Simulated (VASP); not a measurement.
Crystal: Ga2SiS.

```
CELL_PARAMETERS angstrom
4.08165 0.00000 0.00000
0.00000 4.08165 0.00000
0.00000 0.00000 5.33916
ATOMIC_POSITIONS crystal
Ga 0.00000 0.50000 0.23087
Ga 0.50000 0.00000 0.76913
Si 0.00000 0.00000 0.00000
S 0.50000 0.50000 0.50000
```

The cell was generated, and may not be a known phase.

Base run:

| Quantity | Value |
| --- | --- |
| Program | VASP 6.6.1 |
| Functional | PBE |
| Potentials or basis | VASP PAW PBE potentials, release 64 (Ga_d, Si, S) |
| Cutoff | 500 eV |
| k mesh | 4 × 4 × 3 |
| Occupations | gaussian, width 0.15 eV |
| Spin | no spin polarisation |

Its results: band gap on the k mesh 0.41 eV; pressure 0.4 GPa; largest force 0.057 eV/Å.

Task: The run is repeated on the same cell with these changes: k mesh from 4 × 4 × 3 to 4 × 4 × 4; occupations from gaussian, width 0.15 eV to gaussian, width 0.1 eV. What comes out?

Result: Band gap on the k mesh 0.35 eV (least direct gap 0.41 eV); pressure 0.4 GPa; largest force 0.062 eV/Å.

Caveats: semilocal functionals underestimate gaps, and a narrow one can read as zero.

A k mesh can miss the band edges.

Two timed runs behind this (PBE single point; inputs of 4 atoms) took 36 s of wall time each, on one MPI rank of Intel Xeon 8481C. Launch command: `mpirun -np 1 vasp_std > vasp.out`. The hosts were shared with other jobs.
